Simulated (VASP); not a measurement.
The system is Si4F.

```
Si F
1.0
     4.01421    0.00000    0.00000
    -2.00711    3.47641    0.00000
     0.00000    0.00000    6.18350
Si F
4 1
Direct
  0.50000 0.00000 0.04141
  0.00000 0.50000 0.04141
  0.50000 0.50000 0.04141
  0.00000 0.00000 0.95247
  0.00000 0.00000 0.54529
```

The cell was generated, and may not be a known phase.

```yaml
Program: VASP 6.6.1
Task: relaxation of cell and atoms
Functional: PBE
Potentials_or_basis: VASP PAW PBE potentials, release 64 (Si, F_h)
Cutoff: 1350 eV
k_mesh: 6 × 6 × 4
Occupations: gaussian, width 0.1 eV
Spin: no spin polarisation
```

At the start: pressure 63.7 GPa; volume 17.26 Å³/atom.

Q: How do energy, volume and symmetry change on relaxing?

A: Over 25 steps the energy falls by 2185.8 meV/atom and the volume is 22.96 Å³/atom (+33.0 %); space group P6mm (No. 183, to 0.1 Å) before and after.

The path:
```
step  energy change (eV)  largest force (eV/Å)  pressure (GPa)  volume (Å³)
   1              0.0000                7.2211           63.70        86.29
   2             -6.2834                3.1082          -11.11       190.20
   3             -9.1909                2.6690           -4.78       131.65
   4             -9.1934                2.6815           -4.48       130.66
   5             -9.1923                2.6963           -4.12       129.51
   6            -10.3025                3.0883           -3.75       120.71
   7             -8.8023               18.9990           12.50       105.45
   8            -10.4538                2.8966           -3.45       118.37
   9            -10.8820                0.5258           -0.23       111.88
  10            -10.8839                0.5484           -1.02       112.86
  11            -10.8877                0.1652           -0.69       112.43
  12            -10.8987                0.2260            0.30       110.84
  13            -10.8989                0.2367            0.46       110.60
  14            -10.9073                0.1934            0.58       111.07
  15            -10.9214                0.3715            0.96       112.49
  16            -10.9239                0.2828            0.80       112.97
  17            -10.9254                0.1073            0.44       114.06
  18            -10.9256                0.1481            0.52       113.79
  19            -10.9266                0.1126            0.43       113.92
  20            -10.9282                0.0648            0.15       114.30
  21            -10.9284                0.0918            0.03       114.46
  22            -10.9285                0.0517            0.03       114.51
  23            -10.9285                0.0483            0.05       114.56
  24            -10.9287                0.0437            0.05       114.62
  25            -10.9290                0.0300            0.03       114.80
```

Final structure:
```xyz
5
Lattice="4.8895 0.0000 0.0000 -2.4447 4.2344 0.0000 0.0000 0.0000 5.5448" Properties=species:S:1:pos:R:3 pbc="T T T"
Si    2.4447    0.0000    0.2943
Si   -1.2224    2.1172    0.2943
Si    1.2224    2.1172    0.2943
Si    0.0000    0.0000    4.8714
F     0.0000    0.0000    3.2394
```

Caveat: the volume moved by over 15 % at a fixed basis, so the end points are rough; an odd number of electrons without spin polarisation forces a metal; a magnetic or distorted state may lie lower.

Run time: the PBE cell relaxation behind this (5 atoms in its input) took 32 min on one MPI rank of Intel Xeon Platinum 8259CL (Skylake/Cascade Lake). Launch command: `mpirun -np 1 vasp_std > vasp.out`. The host was shared with other jobs, which can slow a run.
